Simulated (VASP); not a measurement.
# As (R-3m) in VASP: further runs

Runs on As. Level: PBEsol. Tasks: single point.

Everything below comes from runs of VASP 6.6.1. Logs are shortened: lines on timing, memory, paths and dates and some standing lists are left out, and cuts for length are marked.

## Step 1: The cell of the first run

It takes space group R-3m (No. 166, trigonal). Conventional cell: a = 3.647 Å, b = 3.647 Å, c = 10.144 Å, α = 90.00°, β = 90.00°, γ = 120.00°. As (site symmetry 3m) has 6 As at 2.44 to 3.01 Å within 3.2 Å.

## Step 2: Single point, PBEsol (strain -0.030 along x and y, -0.030 along z)

Contents of INCAR:

```
SYSTEM = As
ALGO = Normal ; EDIFF = 1E-7
ENCUT = 520 ; GGA = PS
ISIF = 2 ; ISMEAR = 0
LASPH = .TRUE. ; LCHARG = .FALSE.
LREAL = .FALSE. ; LWAVE = .FALSE.
NBANDS = 12 ; NELM = 100
PREC = Accurate ; SIGMA = 0.15
```

Contents of KPOINTS:

```
k-points
0
G
  18 18 18
  0 0 0
```

Contents of POSCAR:

```
As
1.0
    1.8233569738      1.0527156396      3.3811969000
   -1.8233569738      1.0527156396      3.3811969000
    0.0000000000     -2.1054312793      3.3811969000
As
2
Direct
    0.2275400000      0.2275400000      0.2275400000
    0.7724600000      0.7724600000      0.7724600000
```

Potentials or basis: VASP PAW PBE potentials, release 64 (As).

On the command line:

```console
$ cat potpaw_PBE.64/As/POTCAR > POTCAR
$ mpirun -np 1 vasp_std > vasp.out
```

OUTCAR:

```text
SYSTEM = As
   EDIFF = 1E-7
   ENCUT = 520
   GGA = PS
   ISIF = 2
   ISMEAR = 0
   LASPH = .TRUE.
   LREAL = .FALSE.
   NELM = 100
   PREC = Accurate

 ion  position               nearest neighbor table
   1  0.228  0.228  0.228-   2 2.44   2 2.44   2 2.44
   2  0.772  0.772  0.772-   1 2.44   1 2.44   1 2.44

  LATTYP: Found a trigonal (rhomboedric) cell.
 ALAT       =     3.9831310986
 COS(alpha) =     0.5808936906

  Lattice vectors:

 A1 = (   1.8233569738,   1.0527156396,   3.3811969000)
 A2 = (  -1.8233569738,   1.0527156396,   3.3811969000)
 A3 = (   0.0000000000,  -2.1054312793,   3.3811969000)

Analysis of symmetry for initial positions (statically):
=====================================================================
 Subroutine PRICEL returns:
 Original cell was already a primitive cell.

 Routine SETGRP: Setting up the symmetry group for a
 trigonal (rhombohedral) supercell.

 Subroutine GETGRP returns: Found 12 space group operations
 (whereof 12 operations were pure point group operations)
 out of a pool of 12 trial point group operations.

The static configuration has the point symmetry D_3d.

Analysis of symmetry for dynamics (positions and initial velocities):
=====================================================================
 Subroutine PRICEL returns:
 Original cell was already a primitive cell.

 Routine SETGRP: Setting up the symmetry group for a
 trigonal (rhombohedral) supercell.

 Subroutine GETGRP returns: Found 12 space group operations
 (whereof 12 operations were pure point group operations)
 out of a pool of 12 trial point group operations.

The dynamic configuration has the point symmetry D_3d.

 Subroutine INISYM returns: Found 12 space group operations
 (whereof 12 operations are pure point group operations),
 and found     1 'primitive' translations

----------------------------------------------------------------------------------------

                                     Primitive cell

  volume of cell :      38.9408

  direct lattice vectors                    reciprocal lattice vectors
     1.823356974  1.052715640  3.381196900     0.274219479  0.158320690  0.098584419
    -1.823356974  1.052715640  3.381196900    -0.274219479  0.158320690  0.098584419
     0.000000000 -2.105431279  3.381196900     0.000000000 -0.316641380  0.098584419

  length of vectors
     3.983131099  3.983131099  3.983131099     0.331633309  0.331633309  0.331633309

  position of ions in fractional coordinates (direct lattice)
     0.227540000  0.227540000  0.227540000
     0.772460000  0.772460000  0.772460000

  ion indices of the primitive-cell ions
   primitive index   ion index
                 1           1
                 2           2

----------------------------------------------------------------------------------------

 KPOINTS: k-points

Automatic generation of k-mesh.
 Grid dimensions read from file:
 generate k-points for:   18   18   18

 Generating k-lattice:

  Cartesian coordinates                     Fractional coordinates (reciprocal lattice)
     0.015234416  0.008795594  0.005476912     0.055555556  0.000000000  0.000000000
    -0.015234416  0.008795594  0.005476912     0.000000000  0.055555556  0.000000000
     0.000000000 -0.017591188  0.005476912     0.000000000  0.000000000  0.055555556

  Length of vectors
     0.018424073  0.018424073  0.018424073

  Shift w.r.t. Gamma in fractional coordinates (k-lattice)
     0.000000000  0.000000000  0.000000000

 Subroutine IBZKPT returns following result:
 ===========================================

 Found    580 irreducible k-points:

 Following reciprocal coordinates:
            Coordinates               Weight
  0.000000  0.000000  0.000000      1.000000
  0.055556 -0.000000  0.000000      6.000000
  0.111111 -0.000000  0.000000      6.000000
  0.166667 -0.000000 -0.000000      6.000000
  0.222222  0.000000  0.000000      6.000000
  0.277778 -0.000000 -0.000000      6.000000
[... 16 lines left out ...]
 -0.277778  0.055556  0.000000     12.000000
 -0.222222  0.055556 -0.000000     12.000000
 [... further k-points ...]
   k-points           NKPTS =    580   k-points in BZ     NKDIM =    580   number of bands    NBANDS=     12
   number of dos      NEDOS =    301   number of ions     NIONS =      2
   total plane-waves  NPLWV =  27000
   dimension x,y,z NGX =    30 NGY =   30 NGZ =   30
   dimension x,y,z NGXF=    60 NGYF=   60 NGZF=   60
   ions per type =               2
   NGX,Y,Z   is equivalent  to a cutoff of  12.52, 12.52, 12.52 a.u.
   NGXF,Y,Z  is equivalent  to a cutoff of  25.04, 25.04, 25.04 a.u.
 SYSTEM =  As
   PREC   = accura    normal or accurate (medium, high low for compatibility)
   ISTART =      0    job   : 0-new  1-cont  2-samecut
   ICHARG =      2    charge: 1-file 2-atom 10-const
   ISPIN  =      1    spin polarized calculation?
   LNONCOLLINEAR =      F non collinear calculations
   LSORBIT =      F    spin-orbit coupling
   LASPH  =      T    aspherical Exc in radial PAW
   ENCUT  =  520.0 eV  38.22 Ry    6.18 a.u.   7.41  7.41  7.41*2*pi/ulx,y,z
   NELM   =    100;   NELMIN=  2; NELMDL= -5     # of ELM steps
   EDIFF  = 0.1E-06   stopping-criterion for ELM
   LREAL  =      F    real-space projection
   EDIFFG = 0.1E-05   stopping-criterion for IOM
   NSW    =      0    number of steps for IOM
   IBRION =     -1    ionic relax: 0-MD 1-quasi-New 2-CG
   NFREE  =      0    steps in history (QN), initial steepest desc. (CG)
   ISIF   =      2    stress and relaxation
   ISYM   =      2    0-nonsym 1-usesym 2-fastsym
   POTIM  = 0.5000    time-step for ionic-motion
   TEBEG  =    0.0;   TEEND  =   0.0 temperature during run
   PSTRESS=    0.0 pullay stress
   NELECT =      10.0000    total number of electrons
   NUPDOWN=      -1.0000    fix difference up-down
   EMIN   =  10.00;   EMAX   =-10.00  energy-range for DOS
   EFERMI =   0.00;   METHOD = LEGACY
   ISMEAR =     0;   SIGMA  =   0.15  broadening in eV -4-tet -1-fermi 0-gaus
   EFERMI_NEDOS =   21; number of points for ismear=-14 and -15
   IALGO  =     38    algorithm
   IMIX   =      4    mixing-type and parameters
     AMIX     =   0.40;   BMIX     =  1.00
     AMIX_MAG =   1.60;   BMIX_MAG =  1.00
  volume/ion in A,a.u.               =      19.47       131.39
  Fermi-wavevector in a.u.,A,eV,Ry     =   1.040575  1.966401 14.732335  1.082796
  Thomas-Fermi vector in A             =   2.175157
   LORBIT       =      0    0 simple, 1 ext, 2 COOP (PROOUT), +10 PAW based schemes
   GGA     = PS    functional components
   LHFCALC =     F    Hartree Fock is set to
   AEXX    =    0.0000 exact exchange contribution
   IVDW    =     0    specifies the selected vdW correction
   LEPSILON=     F    determine dielectric tensor
   LRPA    =     F    only Hartree local field effects (RPA)
 non-spin polarized calculation
 Gauss-broadening in eV      SIGMA  =   0.15
  energy-cutoff  :      520.00
  volume of cell :       38.94
 maximum number of plane-waves:      1062
 NGX is ok and might be reduce to    30

 number of electron      10.0000001 magnetization

 Free energy of the ion-electron system (eV)
  ---------------------------------------------------
  ext. energy  EPLUGINS =         0.00000000
  ---------------------------------------------------
  free energy    TOTEN  =       -10.09626060 eV

  energy without entropy =      -10.09252460  energy(sigma->0) =      -10.09439260

 E-fermi :   6.6126     XC(G=0): -10.5493

 val. band max:        6.6066298059   @ k =   0.5000   0.0556   0.0556
 cond. band min:       6.6153676951   @ k =   0.3889   0.1667   0.1667
 fundamental gap:      0.0087378892
 Fermi energy:         6.6125555594

 k-point     1 :       0.0000    0.0000    0.0000
  band No.  band energies     occupation
      1      -9.4810      2.00000
      2       1.2495      2.00000
      3       3.6430      2.00000
      4       4.3002      2.00000
      5       4.3002      2.00000
      6       8.2406      0.00000
      7       9.6042      0.00000
      8       9.6042      0.00000
      9      13.1972      0.00000
     10      13.1972      0.00000
     11      13.7723      0.00000
     12      15.2373      0.00000

 k-point     2 :       0.0556   -0.0000    0.0000
  band No.  band energies     occupation
      1      -9.4354      2.00000
      2       1.0333      2.00000
      3       3.6861      2.00000
      4       4.2639      2.00000
      5       4.2812      2.00000
      6       8.3678      0.00000
      7       9.5071      0.00000
      8       9.5708      0.00000
      9      12.8179      0.00000
     10      13.0913      0.00000
     11      13.4053      0.00000
     12      15.5333      0.00000

 k-point     3 :       0.1111   -0.0000    0.0000
  band No.  band energies     occupation
      1      -9.2986      2.00000
      2       0.4651      2.00000
      3       3.6840      2.00000
      4       4.1642      2.00000
      5       4.3525      2.00000
      6       8.5603      0.00000
      7       9.3037      0.00000
      8       9.4388      0.00000
      9      12.1909      0.00000
     10      12.9859      0.00000
     11      13.0258      0.00000
     12      16.3723      0.00000
[... 286 lines left out ...]
 k-point    23 :      -0.2778    0.0556    0.0000
  band No.  band energies     occupation
      1      -8.1405      2.00000
      2      -2.5186      2.00000
      3       3.1791      2.00000
      4       3.7969      2.00000
      5       5.0748      2.00000
      6       7.2551      0.00000
      7       7.6499      0.00000
      8       8.9255      0.00000
      9      12.5475      0.00000
     10      13.7838      0.00000
     11      15.6342      0.00000
     12      19.2985      0.00000

 k-point    24 :      -0.2222    0.0556   -0.0000
  band No.  band energies     occupation
      1      -8.5732      2.00000
      2      -1.5868      2.00000
      3       3.3131      2.00000
      4       3.8649      2.00000
      5       4.8274      2.00000
      6       7.7191      0.00000
      7       8.1636      0.00000
      8       9.1816      0.00000
      9      12.1206      0.00000
     10      13.1429      0.00000
     11      14.6383      0.00000
     12      18.1989      0.00000

 [... further k-points ...]

------------------------ aborting loop because EDIFF is reached ----------------------------------------

  FORCE on cell =-STRESS in cart. coord.  units (eV):
  Direction    XX          YY          ZZ          XY          YZ          ZX
  --------------------------------------------------------------------------------------
  -------------------------------------------------------------------------------------
  Total        2.6064830      2.6064830      1.6685164      0.0000000     -0.0000000      0.0000000
  in kB      107.2410348    107.2410348     68.6493706      0.0000000     -0.0000000      0.0000000
  external PRESSURE =      94.3771467 kB  Pullay stress =       0.0000000 kB

 VOLUME and BASIS-vectors are now :
 -----------------------------------------------------------------------------
  energy-cutoff  :      520.00
  volume of cell :       38.94
      direct lattice vectors                 reciprocal lattice vectors
     1.823356974  1.052715640  3.381196900     0.274219479  0.158320690  0.098584419
    -1.823356974  1.052715640  3.381196900    -0.274219479  0.158320690  0.098584419
     0.000000000 -2.105431279  3.381196900     0.000000000 -0.316641380  0.098584419

 POSITION                                       TOTAL-FORCE (eV/Angst)
 -----------------------------------------------------------------------------------
      0.00000     -0.00000      2.30807         0.000000     -0.000000      0.948575
      0.00000     -0.00000      7.83552         0.000000      0.000000     -0.948575
 -----------------------------------------------------------------------------------
    total drift:                               -0.000000      0.000000     -0.000000

  FREE ENERGIE OF THE ION-ELECTRON SYSTEM (eV)
  ---------------------------------------------------
  free  energy   TOTEN  =       -10.0962606039 eV

  energy  without entropy=      -10.0925246005  energy(sigma->0) =      -10.09439260
```

It took 93 s on 1 thread of Intel Xeon 6975P-C (Granite Rapids), shared host; peak memory 0.35 GiB.

What came out:

```
Free energy            : -10.0963 eV
Pressure               : 9.4 GPa
Largest force          : 0.949 eV/Å
Band gap on the k mesh : zero (bands 5 and 6 overlap by 0.55 eV)
```

Forces in eV/Å, atoms in the order of the input:
```
As   0.000  0.000  0.949
As   0.000  0.000 -0.949
```

Caveat: the cell differs from its parent crystal (strain -0.030 along x and y, -0.030 along z); the cell stands under pressure; the PAW data sets were made with another functional, which shifts forces and pressure a little.

## Step 3: Single point, PBEsol (strain -0.030 along x and y, -0.015 along z)

Contents of INCAR:

```
  PREC = Accurate
  ENCUT = 520
  EDIFF = 1E-7
  ISMEAR = 0
  SIGMA = 0.15
  LREAL = False
  LASPH = True
  NELM = 100
  ALGO = Normal
  ISIF = 2
  LWAVE = False
  LCHARG = False
  GGA = PS
  NBANDS = 12
```

Contents of KPOINTS:

```
Automatic mesh
0
Gamma
  18 18 18
```

Contents of POSCAR:

```
As
1.0
    1.8233569738      1.0527156396      3.4334834500
   -1.8233569738      1.0527156396      3.4334834500
    0.0000000000     -2.1054312793      3.4334834500
As
2
Direct
    0.2275400000      0.2275400000      0.2275400000
    0.7724600000      0.7724600000      0.7724600000
```

Potentials or basis: VASP PAW PBE potentials, release 64 (As).

On the command line:

```console
$ cat potpaw_PBE.64/As/POTCAR > POTCAR
$ mpirun -np 1 vasp_std > vasp.out
```

Run time: 95 s. Hardware: 1 thread of Intel Xeon 6975P-C (Granite Rapids), shared host; peak memory 0.35 GiB.

Results (log left out):

| Item | Value |
| --- | --- |
| Free energy | -10.1194 eV |
| Pressure | 8.0 GPa |
| Largest force | 0.815 eV/Å |
| Band gap on the k mesh | zero (bands 5 and 6 overlap by 0.67 eV) |

Forces in eV/Å, atoms in the order of the input:
```
As   0.000  0.000  0.815
As   0.000  0.000 -0.815
```

Stress tensor (GPa, compression positive):
```
9.20 0.00 0.00
0.00 9.20 0.00
0.00 0.00 5.49
```

Levels at points of the mesh, in eV from the Fermi level:
```
           k point  band 2  band 3  band 4  band 5  band 6  band 7  band 8  band 9
(0.00, 0.00, 0.00)   -5.52   -3.06   -2.22   -2.22    1.63    2.96    2.96    6.67
(0.50, 0.00, 0.00)  -11.68   -3.18   -3.14   -0.46   -0.42   -0.14    1.11    8.77
(0.50, 0.50, 0.00)  -10.08   -6.63   -4.87   -4.59    1.03    5.79    7.09    7.81
(0.50, 0.50, 0.50)  -10.69   -1.94   -1.94   -0.41    0.58    0.58    2.04    7.96
```

Caveat: the cell differs from its parent crystal (strain -0.030 along x and y, -0.015 along z); the cell stands under pressure; the PAW data sets were made with another functional, which shifts forces and pressure a little.
